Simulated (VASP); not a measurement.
## Hf: electric field gradients with PBEsol

Crystal: Hf.

```
Hf
1.0
     0.00000    2.19780    2.22000
     2.19780    0.00000    2.22000
     2.19780    2.19780    0.00000
Hf
1
Direct
  0.00000 0.00000 0.00000
```

This cell differs from its parent crystal: equal xx and yy strain of -1 %.

```json
{
 "Program": "VASP 6.6.1",
 "Task": "electric field gradients",
 "Functional": "PBEsol",
 "Potentials or basis": "VASP PAW PBE potentials, release 64 (Hf_pv)",
 "Cutoff": "400 eV",
 "k mesh": "16 × 16 × 16",
 "Occupations": "fermi-dirac, width 0.03 eV",
 "Spin": "no spin polarisation",
 "Dipole correction": "no",
 "Further INCAR settings": "ALGO = Normal; EDIFF = 1e-08; NBANDS = 11"
}
```

```json
{"Pressure": "0.0 GPa", "Band gap on the k mesh": "zero (bands 5 and 6 overlap by 1.75 eV)", "Largest electric field gradient by atom": "Hf -11.4 V/Å²"}
```

Stress tensor (GPa, compression positive):
```
 0.06  0.00  0.00
 0.00  0.06  0.00
 0.00  0.00 -0.06
```

Levels at points of the mesh, in eV from the Fermi level:
```csv
k point,band 3,band 4,band 5,band 6,band 7,band 8
"(0.00, 0.00, 0.00)",-29.80,-7.36,1.33,1.45,1.45,4.26
"(0.50, 0.00, 0.00)",-29.92,-3.77,0.76,1.10,1.23,6.57
"(0.50, 0.50, 0.00)",-30.13,-3.45,-2.27,2.67,6.62,7.28
"(0.50, 0.00, 0.50)",-30.14,-3.43,-2.29,2.83,6.61,7.21
```

Electric field gradients, principal values (V/Å²):
```tsv
atom	least	middle	greatest (by size)
1 Hf	5.717	5.718	-11.436
```

It took 38 s on 1 thread of Intel(R) Xeon(R) Processor (Emerald Rapids), on a shared host, peak memory 0.17 GiB.

Caveat: the cell differs from its parent crystal (equal xx and yy strain of -1 %); without QUAD_EFG the Cq values of the log hold for a quadrupole moment of 1 mb, not for the nuclei; the PAW data sets were made with another functional, which shifts forces and pressure a little; spin-orbit coupling is left out, which moves the levels of the heavy elements.
